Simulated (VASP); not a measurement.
# Ti2RuC3 (P4/mmm) in VASP: single point with PBE

Aim: the single point of Ti2RuC3 with PBE.

Everything below comes from runs of VASP 6.6.1. Logs are shortened: lines on timing, memory, paths and dates and some standing lists are left out, and cuts for length are marked.

## 1. The cell of the first run

Symmetry: P4/mmm, No. 123, tetragonal system. Conventional cell: a = 2.657 Å, b = 2.657 Å, c = 8.261 Å, α = 90.00°, β = 90.00°, γ = 90.00°. Within 3.1 Å of Ti (site symmetry 4mm) lie 8 C at 2.35 to 2.39 Å and 5 Ti at 2.66 to 2.81 Å and 1 Ru at 2.73 Å. Within 3.0 Å of Ru (site symmetry 4/mmm) lie 8 C at 2.26 Å and 4 Ru at 2.66 Å and 2 Ti at 2.73 Å. Within 3.0 Å of C (site symmetry 4mm) lie 4 Ru at 2.26 Å and 4 Ti at 2.39 Å and 6 C at 2.50 to 2.88 Å. Within 3.1 Å of C (site symmetry 4/mmm) lie 8 Ti at 2.35 Å and 6 C at 2.66 to 2.88 Å.

The cell was generated, and may not be a known phase.

## 2. Single point, PBE

The input, INCAR:

```
PREC = Accurate
ENCUT = 600
EDIFF = 1E-6
ISMEAR = 0
SIGMA = 0.2
LREAL = F
LASPH = T
NELM = 120
ALGO = Normal
ISIF = 2
LWAVE = F
LCHARG = F
GGA = PE
NBANDS = 34
GGA_COMPAT = F
```

The input, KPOINTS:

```
Automatic mesh
0
Gamma
  5 5 2
```

The input, POSCAR:

```
Ti2RuC3
1.0
    2.6573157281      0.0000000000      0.0000000000
    0.0000000000      2.6573157281      0.0000000000
    0.0000000000      0.0000000000      8.2613543500
Ti Ru C
2 1 3
Direct
    0.0000000000      0.0000000000      0.3301704030
    0.0000000000      0.0000000000      0.6698295970
    0.0000000000      0.0000000000      0.0000000000
    0.5000000000      0.5000000000      0.1513898388
    0.5000000000      0.5000000000      0.5000000000
    0.5000000000      0.5000000000      0.8486101612
```

Potentials or basis: VASP PAW PBE potentials, release 64 (Ti_sv, Ru_pv, C).

Launch:

```
$ cat potpaw_PBE.64/Ti_sv/POTCAR potpaw_PBE.64/Ru_pv/POTCAR potpaw_PBE.64/C/POTCAR > POTCAR
$ mpirun -np 1 vasp_std > vasp.out
```

OUTCAR:

```text
PREC = Accurate
   ENCUT = 600
   EDIFF = 1E-6
   ISMEAR = 0
   LREAL = F
   LASPH = T
   NELM = 120
   ISIF = 2
   GGA = PE

 ion  position               nearest neighbor table
   1  0.000  0.000  0.330-   5 2.35   5 2.35   5 2.35   5 2.35   4 2.39   4 2.39   4 2.39   4 2.39
                             3 2.73   2 2.81
   2  0.000  0.000  0.670-   5 2.35   5 2.35   5 2.35   5 2.35   6 2.39   6 2.39   6 2.39   6 2.39
                             3 2.73   1 2.81
   3  0.000  0.000  0.000-   4 2.26   6 2.26   4 2.26   6 2.26   4 2.26   6 2.26   4 2.26   6 2.26
                             1 2.73   2 2.73
   4  0.500  0.500  0.151-   3 2.26   3 2.26   3 2.26   3 2.26   1 2.39   1 2.39   1 2.39   1 2.39

   5  0.500  0.500  0.500-   1 2.35   2 2.35   1 2.35   2 2.35   1 2.35   2 2.35   1 2.35   2 2.35

   6  0.500  0.500  0.849-   3 2.26   3 2.26   3 2.26   3 2.26   2 2.39   2 2.39   2 2.39   2 2.39

  LATTYP: Found a simple tetragonal cell.
 ALAT       =     2.6573157281
 C/A-ratio  =     3.1089095897

  Lattice vectors:

 A1 = (   2.6573157281,   0.0000000000,   0.0000000000)
 A2 = (   0.0000000000,   2.6573157281,   0.0000000000)
 A3 = (   0.0000000000,   0.0000000000,   8.2613543500)

Analysis of symmetry for initial positions (statically):
=====================================================================
 Subroutine PRICEL returns:
 Original cell was already a primitive cell.

 Routine SETGRP: Setting up the symmetry group for a
 simple tetragonal supercell.

 Subroutine GETGRP returns: Found 16 space group operations
 (whereof 16 operations were pure point group operations)
 out of a pool of 16 trial point group operations.

The static configuration has the point symmetry D_4h.

Analysis of symmetry for dynamics (positions and initial velocities):
=====================================================================
 Subroutine PRICEL returns:
 Original cell was already a primitive cell.

 Routine SETGRP: Setting up the symmetry group for a
 simple tetragonal supercell.

 Subroutine GETGRP returns: Found 16 space group operations
 (whereof 16 operations were pure point group operations)
 out of a pool of 16 trial point group operations.

The dynamic configuration has the point symmetry D_4h.

 Subroutine INISYM returns: Found 16 space group operations
 (whereof 16 operations are pure point group operations),
 and found     1 'primitive' translations

----------------------------------------------------------------------------------------

                                     Primitive cell

  volume of cell :      58.3361

  direct lattice vectors                    reciprocal lattice vectors
     2.657315728  0.000000000  0.000000000     0.376319603  0.000000000  0.000000000
     0.000000000  2.657315728  0.000000000     0.000000000  0.376319603  0.000000000
     0.000000000  0.000000000  8.261354350     0.000000000  0.000000000  0.121045528

  length of vectors
     2.657315728  2.657315728  8.261354350     0.376319603  0.376319603  0.121045528

  position of ions in fractional coordinates (direct lattice)
     0.000000000  0.000000000  0.330170403
     0.000000000  0.000000000  0.669829597
     0.000000000  0.000000000  0.000000000
     0.500000000  0.500000000  0.151389839
     0.500000000  0.500000000  0.500000000
     0.500000000  0.500000000  0.848610161

  ion indices of the primitive-cell ions
   primitive index   ion index
                 1           1
                 2           2
                 3           3
                 4           4
                 5           5
                 6           6

----------------------------------------------------------------------------------------

 KPOINTS: Automatic mesh

Automatic generation of k-mesh.
 Grid dimensions read from file:
 generate k-points for:    5    5    2

 Generating k-lattice:

  Cartesian coordinates                     Fractional coordinates (reciprocal lattice)
     0.075263921  0.000000000  0.000000000     0.200000000  0.000000000  0.000000000
     0.000000000  0.075263921  0.000000000     0.000000000  0.200000000  0.000000000
     0.000000000  0.000000000  0.060522764     0.000000000  0.000000000  0.500000000

  Length of vectors
     0.075263921  0.075263921  0.060522764

  Shift w.r.t. Gamma in fractional coordinates (k-lattice)
     0.000000000  0.000000000  0.000000000

 Subroutine IBZKPT returns following result:
 ===========================================

 Found     12 irreducible k-points:

 Following reciprocal coordinates:
            Coordinates               Weight
  0.000000  0.000000  0.000000      1.000000
  0.200000  0.000000  0.000000      4.000000
  0.400000  0.000000  0.000000      4.000000
  0.200000  0.200000  0.000000      4.000000
  0.400000  0.200000  0.000000      8.000000
  0.400000  0.400000  0.000000      4.000000
  0.000000  0.000000  0.500000      1.000000
  0.200000  0.000000  0.500000      4.000000
  0.400000  0.000000  0.500000      4.000000
  0.200000  0.200000  0.500000      4.000000
  0.400000  0.200000  0.500000      8.000000
  0.400000  0.400000  0.500000      4.000000
   k-points           NKPTS =     12   k-points in BZ     NKDIM =     12   number of bands    NBANDS=     34
   number of dos      NEDOS =    301   number of ions     NIONS =      6
   total plane-waves  NPLWV =  40320
   dimension x,y,z NGX =    24 NGY =   24 NGZ =   70
   dimension x,y,z NGXF=    48 NGYF=   48 NGZF=  140
   ions per type =               2   1   3
   NGX,Y,Z   is equivalent  to a cutoff of  15.01, 15.01, 14.09 a.u.
   NGXF,Y,Z  is equivalent  to a cutoff of  30.03, 30.03, 28.17 a.u.
 SYSTEM =  unknown system
   PREC   = accura    normal or accurate (medium, high low for compatibility)
   ISTART =      0    job   : 0-new  1-cont  2-samecut
   ICHARG =      2    charge: 1-file 2-atom 10-const
   ISPIN  =      1    spin polarized calculation?
   LNONCOLLINEAR =      F non collinear calculations
   LSORBIT =      F    spin-orbit coupling
   LASPH  =      T    aspherical Exc in radial PAW
   ENCUT  =  600.0 eV  44.10 Ry    6.64 a.u.   5.31  5.31 16.50*2*pi/ulx,y,z
   NELM   =    120;   NELMIN=  2; NELMDL= -5     # of ELM steps
   EDIFF  = 0.1E-05   stopping-criterion for ELM
   LREAL  =      F    real-space projection
   EDIFFG = 0.1E-04   stopping-criterion for IOM
   NSW    =      0    number of steps for IOM
   IBRION =     -1    ionic relax: 0-MD 1-quasi-New 2-CG
   NFREE  =      0    steps in history (QN), initial steepest desc. (CG)
   ISIF   =      2    stress and relaxation
   ISYM   =      2    0-nonsym 1-usesym 2-fastsym
   POTIM  = 0.5000    time-step for ionic-motion
   TEBEG  =    0.0;   TEEND  =   0.0 temperature during run
   PSTRESS=    0.0 pullay stress
   NELECT =      50.0000    total number of electrons
   NUPDOWN=      -1.0000    fix difference up-down
   EMIN   =  10.00;   EMAX   =-10.00  energy-range for DOS
   EFERMI =   0.00;   METHOD = LEGACY
   ISMEAR =     0;   SIGMA  =   0.20  broadening in eV -4-tet -1-fermi 0-gaus
   EFERMI_NEDOS =   21; number of points for ismear=-14 and -15
   IALGO  =     38    algorithm
   IMIX   =      4    mixing-type and parameters
     AMIX     =   0.40;   BMIX     =  1.00
     AMIX_MAG =   1.60;   BMIX_MAG =  1.00
  volume/ion in A,a.u.               =       9.72        65.61
  Fermi-wavevector in a.u.,A,eV,Ry     =   1.555078  2.938672 32.902548  2.418269
  Thomas-Fermi vector in A             =   2.659072
   LORBIT       =      0    0 simple, 1 ext, 2 COOP (PROOUT), +10 PAW based schemes
   GGA     = PE    functional components
   LHFCALC =     F    Hartree Fock is set to
   AEXX    =    0.0000 exact exchange contribution
   IVDW    =     0    specifies the selected vdW correction
   LEPSILON=     F    determine dielectric tensor
   LRPA    =     F    only Hartree local field effects (RPA)
 non-spin polarized calculation
 Gauss-broadening in eV      SIGMA  =   0.20
  energy-cutoff  :      600.00
  volume of cell :       58.34
 maximum number of plane-waves:      1968
 NGX is ok and might be reduce to    24

 number of electron      49.9999990 magnetization

 Free energy of the ion-electron system (eV)
  ---------------------------------------------------
  ext. energy  EPLUGINS =         0.00000000
  ---------------------------------------------------
  free energy    TOTEN  =       -49.54812913 eV

  energy without entropy =      -49.47559934  energy(sigma->0) =      -49.51186424

 E-fermi :  11.2098     XC(G=0): -13.3319

 val. band max:       11.0828471525   @ k =   0.4000   0.0000   0.5000
 cond. band min:      11.2262214344   @ k =   0.0000   0.0000   0.5000
 fundamental gap:      0.1433742820
 Fermi energy:        11.2097727274

 k-point     1 :       0.0000    0.0000    0.0000
  band No.  band energies     occupation
      1     -45.7010      2.00000
      2     -45.6672      2.00000
      3     -32.6252      2.00000
      4     -32.3830      2.00000
      5     -32.3830      2.00000
      6     -22.1932      2.00000
[... 26 lines left out ...]
     33      14.6445      0.00000
     34      14.7242      0.00000

 k-point     2 :       0.2000    0.0000    0.0000
  band No.  band energies     occupation
      1     -45.6607      2.00000
      2     -45.6277      2.00000
      3     -32.6127      2.00000
      4     -32.5976      2.00000
      5     -32.3621      2.00000
      6     -22.1455      2.00000
[... 26 lines left out ...]
     33      14.6673      0.00000
     34      15.1899      0.00000

 k-point     3 :       0.4000    0.0000    0.0000
  band No.  band energies     occupation
      1     -45.5946      2.00000
      2     -45.5629      2.00000
      3     -32.9718      2.00000
      4     -32.5525      2.00000
      5     -32.3280      2.00000
      6     -22.2780      2.00000
[... 26 lines left out ...]
     33      14.9215      0.00000
     34      14.9440      0.00000
[... 260 lines left out ...]
 k-point    11 :       0.4000    0.2000    0.5000
  band No.  band energies     occupation
      1     -45.5564      2.00000
      2     -45.5250      2.00000
      3     -32.9401      2.00000
      4     -32.5461      2.00000
      5     -32.5269      2.00000
      6     -22.2300      2.00000
[... 26 lines left out ...]
     33      14.4367      0.00000
     34      15.2282      0.00000

 k-point    12 :       0.4000    0.4000    0.5000
  band No.  band energies     occupation
      1     -45.4935      2.00000
      2     -45.4633      2.00000
      3     -32.8916      2.00000
      4     -32.8848      2.00000
      5     -32.4852      2.00000
      6     -22.1566      2.00000
[... 26 lines left out ...]
     33      15.5532      0.00000
     34      15.6820      0.00000

------------------------ aborting loop because EDIFF is reached ----------------------------------------

  FORCE on cell =-STRESS in cart. coord.  units (eV):
  Direction    XX          YY          ZZ          XY          YZ          ZX
  --------------------------------------------------------------------------------------
  -------------------------------------------------------------------------------------
  Total       -0.1443061     -0.1443061     -0.1246933      0.0000000      0.0000000      0.0000000
  in kB       -3.9633065     -3.9633065     -3.4246504      0.0000000      0.0000000      0.0000000
  external PRESSURE =      -3.7837545 kB  Pullay stress =       0.0000000 kB

 VOLUME and BASIS-vectors are now :
 -----------------------------------------------------------------------------
  energy-cutoff  :      600.00
  volume of cell :       58.34
      direct lattice vectors                 reciprocal lattice vectors
     2.657315728  0.000000000  0.000000000     0.376319603  0.000000000  0.000000000
     0.000000000  2.657315728  0.000000000     0.000000000  0.376319603  0.000000000
     0.000000000  0.000000000  8.261354350     0.000000000  0.000000000  0.121045528

 POSITION                                       TOTAL-FORCE (eV/Angst)
 -----------------------------------------------------------------------------------
      0.00000      0.00000      2.72765         0.000000      0.000000      0.072505
      0.00000      0.00000      5.53370        -0.000000      0.000000     -0.072505
      0.00000      0.00000      0.00000         0.000000      0.000000      0.000000
      1.32866      1.32866      1.25069        -0.000000     -0.000000     -0.016026
      1.32866      1.32866      4.13068         0.000000      0.000000      0.000000
      1.32866      1.32866      7.01067         0.000000      0.000000      0.016026
 -----------------------------------------------------------------------------------
    total drift:                                0.000000     -0.000000      0.000000

  FREE ENERGIE OF THE ION-ELECTRON SYSTEM (eV)
  ---------------------------------------------------
  free  energy   TOTEN  =       -49.5481291320 eV

  energy  without entropy=      -49.4755993424  energy(sigma->0) =      -49.51186424
```

Wall time 33 s (1 thread of Intel Xeon 8481C, shared host); peak memory 0.2 GiB.

Results:

* Free energy: -49.5481 eV
* Pressure: -0.4 GPa
* Largest force: 0.073 eV/Å
* Band gap on the k mesh: zero (bands 25 and 26 overlap by 0.60 eV)

Forces on the atoms (eV/Å):
```
Ti   0.000  0.000  0.073
Ti   0.000  0.000 -0.073
Ru   0.000  0.000  0.000
C    0.000  0.000 -0.016
C    0.000  0.000  0.000
C    0.000  0.000  0.016
```

Caveat: the k points lie up to 0.47 Å⁻¹ apart, too coarse for converged energies and pressures of a metal.

The gap in the log of VASP goes by the Fermi energy; the results here count the filled bands.